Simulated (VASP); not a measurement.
# TePb (Fm-3m) in VASP: further runs, part 2 of 2

VASP 6.6.1. Earlier steps stand in the parts before.

## Step 3: Single point, r2SCAN

This run uses another cell than the first one, of 34.91 Å³/atom.

The input, POSCAR:

```
TePb
1.0
    0.0000000000      3.2681815112      3.2681815112
    3.2681815112      0.0000000000      3.2681815112
    3.2681815112      3.2681815112      0.0000000000
Pb Te
1 1
Direct
    0.0000000000      0.0000000000      0.0000000000
    0.5000000000      0.5000000000      0.5000000000
```

The input, INCAR.step1:

```
SYSTEM = TePb
PREC = Accurate
ENCUT = 550
ISMEAR = 0
SIGMA = 0.01
LREAL = .False.
LASPH = .True.
NELM = 120
NBANDS = 17
GGA = PE
ALGO = Normal
EDIFF = 1E-5
LWAVE = .True.
LCHARG = .False.
GGA_COMPAT = .False.
```

The input, INCAR.step2:

```
SYSTEM = TePb
PREC = Accurate
ENCUT = 550
EDIFF = 1E-6
ISMEAR = 0
SIGMA = 0.01
LREAL = .False.
LASPH = .True.
NELM = 120
ALGO = Normal
ISIF = 2
LWAVE = .False.
LCHARG = .False.
METAGGA = R2SCAN
LMIXTAU = .True.
NBANDS = 17
ISTART = 1
GGA_COMPAT = .False.
```

The input, KPOINTS:

```
regular mesh
0
Gamma
  6 6 6
  0 0 0
```

Potentials or basis: VASP PAW PBE potentials, release 64 (Pb_d, Te).

Started as:

```console
$ cat potpaw_PBE.64/Pb_d/POTCAR potpaw_PBE.64/Te/POTCAR > POTCAR
$ cp INCAR.step1 INCAR
$ mpirun -np 1 vasp_std > vasp.out
$ cp INCAR.step2 INCAR
$ mpirun -np 1 vasp_std > vasp.out
```

OUTCAR:

```text
SYSTEM = TePb
   PREC = Accurate
   ENCUT = 550
   EDIFF = 1E-6
   ISMEAR = 0
   LREAL = .False.
   LASPH = .True.
   NELM = 120
   ISIF = 2
   METAGGA = R2SCAN
   ISTART = 1

 ion  position               nearest neighbor table
   1  0.000  0.000  0.000-   2 3.27   2 3.27   2 3.27   2 3.27   2 3.27   2 3.27
   2  0.500  0.500  0.500-   1 3.27   1 3.27   1 3.27   1 3.27   1 3.27   1 3.27

  LATTYP: Found a face centered cubic cell.
 ALAT       =     6.5363630224

  Lattice vectors:

 A1 = (   0.0000000000,   3.2681815112,   3.2681815112)
 A2 = (   3.2681815112,   0.0000000000,   3.2681815112)
 A3 = (   3.2681815112,   3.2681815112,   0.0000000000)

Analysis of symmetry for initial positions (statically):
=====================================================================
 Subroutine PRICEL returns:
 Original cell was already a primitive cell.

 Routine SETGRP: Setting up the symmetry group for a
 face centered cubic supercell.

 Subroutine GETGRP returns: Found 48 space group operations
 (whereof 48 operations were pure point group operations)
 out of a pool of 48 trial point group operations.

The static configuration has the point symmetry O_h .

Analysis of symmetry for dynamics (positions and initial velocities):
=====================================================================
 Subroutine PRICEL returns:
 Original cell was already a primitive cell.

 Routine SETGRP: Setting up the symmetry group for a
 face centered cubic supercell.

 Subroutine GETGRP returns: Found 48 space group operations
 (whereof 48 operations were pure point group operations)
 out of a pool of 48 trial point group operations.

The dynamic configuration has the point symmetry O_h .

 Subroutine INISYM returns: Found 48 space group operations
 (whereof 48 operations are pure point group operations),
 and found     1 'primitive' translations

----------------------------------------------------------------------------------------

                                     Primitive cell

  volume of cell :      69.8150

  direct lattice vectors                    reciprocal lattice vectors
     0.000000000  3.268181511  3.268181511    -0.152990279  0.152990279  0.152990279
     3.268181511  0.000000000  3.268181511     0.152990279 -0.152990279  0.152990279
     3.268181511  3.268181511  0.000000000     0.152990279  0.152990279 -0.152990279

  length of vectors
     4.621906617  4.621906617  4.621906617     0.264986936  0.264986936  0.264986936

  position of ions in fractional coordinates (direct lattice)
     0.000000000  0.000000000  0.000000000
     0.500000000  0.500000000  0.500000000

  ion indices of the primitive-cell ions
   primitive index   ion index
                 1           1
                 2           2

----------------------------------------------------------------------------------------

 KPOINTS: regular mesh

Automatic generation of k-mesh.
 Grid dimensions read from file:
 generate k-points for:    6    6    6

 Generating k-lattice:

  Cartesian coordinates                     Fractional coordinates (reciprocal lattice)
    -0.025498380  0.025498380  0.025498380     0.166666667  0.000000000  0.000000000
     0.025498380 -0.025498380  0.025498380     0.000000000  0.166666667  0.000000000
     0.025498380  0.025498380 -0.025498380     0.000000000  0.000000000  0.166666667

  Length of vectors
     0.044164489  0.044164489  0.044164489

  Shift w.r.t. Gamma in fractional coordinates (k-lattice)
     0.000000000  0.000000000  0.000000000

 Subroutine IBZKPT returns following result:
 ===========================================

 Found     16 irreducible k-points:

 Following reciprocal coordinates:
            Coordinates               Weight
  0.000000  0.000000  0.000000      1.000000
  0.166667  0.000000  0.000000      8.000000
  0.333333  0.000000  0.000000      8.000000
  0.500000  0.000000  0.000000      4.000000
  0.166667  0.166667  0.000000      6.000000
  0.333333  0.166667  0.000000     24.000000
[... 8 lines left out ...]
 -0.333333  0.333333  0.166667     24.000000
 -0.333333  0.500000  0.166667     12.000000
   k-points           NKPTS =     16   k-points in BZ     NKDIM =     16   number of bands    NBANDS=     17
   number of dos      NEDOS =    301   number of ions     NIONS =      2
   total plane-waves  NPLWV =  46656
   dimension x,y,z NGX =    36 NGY =   36 NGZ =   36
   dimension x,y,z NGXF=    72 NGYF=   72 NGZF=   72
   ions per type =               1   1
   NGX,Y,Z   is equivalent  to a cutoff of  12.95, 12.95, 12.95 a.u.
   NGXF,Y,Z  is equivalent  to a cutoff of  25.90, 25.90, 25.90 a.u.
 SYSTEM =  TePb
   PREC   = accura    normal or accurate (medium, high low for compatibility)
   ISTART =      1    job   : 0-new  1-cont  2-samecut
   ICHARG =      0    charge: 1-file 2-atom 10-const
   ISPIN  =      1    spin polarized calculation?
   LNONCOLLINEAR =      F non collinear calculations
   LSORBIT =      F    spin-orbit coupling
   LASPH  =      T    aspherical Exc in radial PAW
   ENCUT  =  550.0 eV  40.42 Ry    6.36 a.u.   8.84  8.84  8.84*2*pi/ulx,y,z
   NELM   =    120;   NELMIN=  2; NELMDL=  0     # of ELM steps
   EDIFF  = 0.1E-05   stopping-criterion for ELM
   LREAL  =      F    real-space projection
   EDIFFG = 0.1E-04   stopping-criterion for IOM
   NSW    =      0    number of steps for IOM
   IBRION =     -1    ionic relax: 0-MD 1-quasi-New 2-CG
   NFREE  =      0    steps in history (QN), initial steepest desc. (CG)
   ISIF   =      2    stress and relaxation
   ISYM   =      2    0-nonsym 1-usesym 2-fastsym
   POTIM  = 0.5000    time-step for ionic-motion
   TEBEG  =    0.0;   TEEND  =   0.0 temperature during run
   PSTRESS=    0.0 pullay stress
   NELECT =      20.0000    total number of electrons
   NUPDOWN=      -1.0000    fix difference up-down
   EMIN   =  10.00;   EMAX   =-10.00  energy-range for DOS
   EFERMI =   0.00;   METHOD = LEGACY
   ISMEAR =     0;   SIGMA  =   0.01  broadening in eV -4-tet -1-fermi 0-gaus
   EFERMI_NEDOS =   21; number of points for ismear=-14 and -15
   IALGO  =     38    algorithm
   IMIX   =      4    mixing-type and parameters
     AMIX     =   0.40;   BMIX     =  1.00
     AMIX_MAG =   1.60;   BMIX_MAG =  1.00
  volume/ion in A,a.u.               =      34.91       235.57
  Fermi-wavevector in a.u.,A,eV,Ry     =   1.079200  2.039393 15.846338  1.164673
  Thomas-Fermi vector in A             =   2.215159
   LORBIT       =      0    0 simple, 1 ext, 2 COOP (PROOUT), +10 PAW based schemes
   METAGGA = R2SCAN    functional components
   LHFCALC =     F    Hartree Fock is set to
   AEXX    =    0.0000 exact exchange contribution
   IVDW    =     0    specifies the selected vdW correction
   LEPSILON=     F    determine dielectric tensor
   LRPA    =     F    only Hartree local field effects (RPA)
 non-spin polarized calculation
 Gauss-broadening in eV      SIGMA  =   0.01
  energy-cutoff  :      550.00
  volume of cell :       69.81
 maximum number of plane-waves:      2085
   NGX = 17   NGY = 17   NGZ = 17

 number of electron      20.0000002 magnetization

 Free energy of the ion-electron system (eV)
  ---------------------------------------------------
  ext. energy  EPLUGINS =         0.00000000
  ---------------------------------------------------
  free energy    TOTEN  =       -82.70648840 eV

  energy without entropy =      -82.70648840  energy(sigma->0) =      -82.70648840

 E-fermi :   5.1099     XC(G=0):  -9.6513

 val. band max:        5.0625877636   @ k =   0.5000   0.0000   0.0000
 cond. band min:       6.1566897156   @ k =   0.5000   0.0000   0.0000
 fundamental gap:      1.0941019521
 Fermi energy:         5.1098631860

 k-point     1 :       0.0000    0.0000    0.0000
  band No.  band energies     occupation
      1     -12.2526      2.00000
      2     -12.2526      2.00000
      3     -12.2435      2.00000
      4     -12.2435      2.00000
      5     -12.2435      2.00000
      6      -7.1550      2.00000
[... 9 lines left out ...]
     16      11.3311      0.00000
     17      13.0036      0.00000
[... 281 lines left out ...]
 k-point    16 :      -0.3333    0.5000    0.1667
  band No.  band energies     occupation
      1     -12.2985      2.00000
      2     -12.2508      2.00000
      3     -12.2444      2.00000
      4     -12.2290      2.00000
      5     -12.2209      2.00000
      6      -5.3856      2.00000
[... 9 lines left out ...]
     16      16.2198      0.00000
     17      17.0867      0.00000

------------------------ aborting loop because EDIFF is reached ----------------------------------------

  FORCE on cell =-STRESS in cart. coord.  units (eV):
  Direction    XX          YY          ZZ          XY          YZ          ZX
  --------------------------------------------------------------------------------------
  -------------------------------------------------------------------------------------
  Total       -0.0097670     -0.0097670     -0.0097670      0.0000000     -0.0000000      0.0000000
  in kB       -0.2241430     -0.2241430     -0.2241430      0.0000000     -0.0000000      0.0000000
  external PRESSURE =      -0.2241430 kB  Pullay stress =       0.0000000 kB

 VOLUME and BASIS-vectors are now :
 -----------------------------------------------------------------------------
  energy-cutoff  :      550.00
  volume of cell :       69.81
      direct lattice vectors                 reciprocal lattice vectors
     0.000000000  3.268181511  3.268181511    -0.152990279  0.152990279  0.152990279
     3.268181511  0.000000000  3.268181511     0.152990279 -0.152990279  0.152990279
     3.268181511  3.268181511  0.000000000     0.152990279  0.152990279 -0.152990279

 POSITION                                       TOTAL-FORCE (eV/Angst)
 -----------------------------------------------------------------------------------
      0.00000      0.00000      0.00000        -0.000000      0.000000     -0.000000
      3.26818      3.26818      3.26818         0.000000      0.000000      0.000000
 -----------------------------------------------------------------------------------
    total drift:                               -0.000000      0.000000      0.000000

  FREE ENERGIE OF THE ION-ELECTRON SYSTEM (eV)
  ---------------------------------------------------
  free  energy   TOTEN  =       -82.7064883997 eV

  energy  without entropy=      -82.7064883997  energy(sigma->0) =      -82.70648840
```

It took 80 s on 1 thread of Intel Xeon 8481C, shared host; peak memory 0.22 GiB.

Results:

```
Free energy            : -82.7065 eV
Pressure               : 0.0 GPa
Band gap on the k mesh : 1.09 eV
```

Levels at points of the mesh, in eV from the valence-band top:
| k point | band 6 | band 7 | band 8 | band 9 | band 10 | band 11 | band 12 | band 13 | band 14 | band 15 |
| --- | --- | --- | --- | --- | --- | --- | --- | --- | --- | --- |
| (0.00, 0.00, 0.00) | -12.22 | -5.72 | -1.35 | -1.35 | -1.35 | 4.32 | 4.32 | 4.32 | 6.27 | 6.27 |
| (0.50, 0.00, 0.00) | -10.80 | -8.70 | -0.90 | -0.90 | 0.00 | 1.09 | 1.51 | 1.51 | 8.91 | 9.61 |
| (0.50, 0.50, 0.00) | -10.56 | -7.44 | -4.41 | -2.76 | -2.76 | 3.74 | 5.71 | 5.71 | 6.97 | 10.46 |

Caveat: the PAW data sets were made with another functional, which shifts forces and pressure a little; spin-orbit coupling is left out, which moves the levels of the heavy elements.
